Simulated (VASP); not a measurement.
A run of VASP 6.6.1 is set up as follows.

Contents of INCAR:

```
SYSTEM = HgTe
PREC     = Accurate       ! precision mode
ENCUT    = 520            ! plane-wave cutoff, eV
EDIFF    = 1E-7           ! SCF threshold, eV
ISMEAR   = 0              ! smearing method
SIGMA    = 0.15           ! smearing width, eV
LREAL    = .False.        ! projectors in reciprocal space
LASPH    = .True.         ! aspherical terms in the spheres
NELM     = 100            ! most SCF steps
ALGO     = Normal         ! electronic algorithm
ISIF     = 2              ! what is computed and relaxed
LWAVE    = .False.        ! write WAVECAR
LCHARG   = .True.         ! write CHGCAR
GGA      = PE             ! functional
LELF     = .True.         ! ELF
LVHAR    = .True.       
NBANDS   = 26             ! bands
```

File KPOINTS:

```
regular mesh
0
Gamma
  10 10 8
  0 0 0
```

File POSCAR:

```
HgTe
1.0
    2.9664296394     -3.4783879297      0.0000000000
    2.9664296394      3.4783879297      0.0000000000
    0.0000000000      0.0000000000      5.8781768394
Hg Te
2 2
Direct
    0.3319444959      0.6680555041      0.7500000000
    0.6680555041      0.3319444959      0.2500000000
    0.7716315997      0.2402868826      0.7500000000
    0.2301225939      0.7817958884      0.2500000000
```

Potentials or basis: VASP PAW PBE potentials, release 64 (Hg, Te).

The run is started by

```console
$ cat potpaw_PBE.64/Hg/POTCAR potpaw_PBE.64/Te/POTCAR > POTCAR
$ mpirun -np 1 vasp_std > vasp.out
```

(1) Predict the largest force.

(2) Predict the pressure.

Results:

(1) 0.099 eV/Å.

(2) 0.1 GPa.

Caveat: the cell differs from its parent crystal (all Te atoms moved +0.050 Å, as atom 3 along Cartesian [1 1 0]).

Run time: the PBE single point behind this (4 atoms in its input) took 12 min of wall time on one MPI rank of Intel Xeon 8259CL. The host was shared with other jobs, which can slow a run.
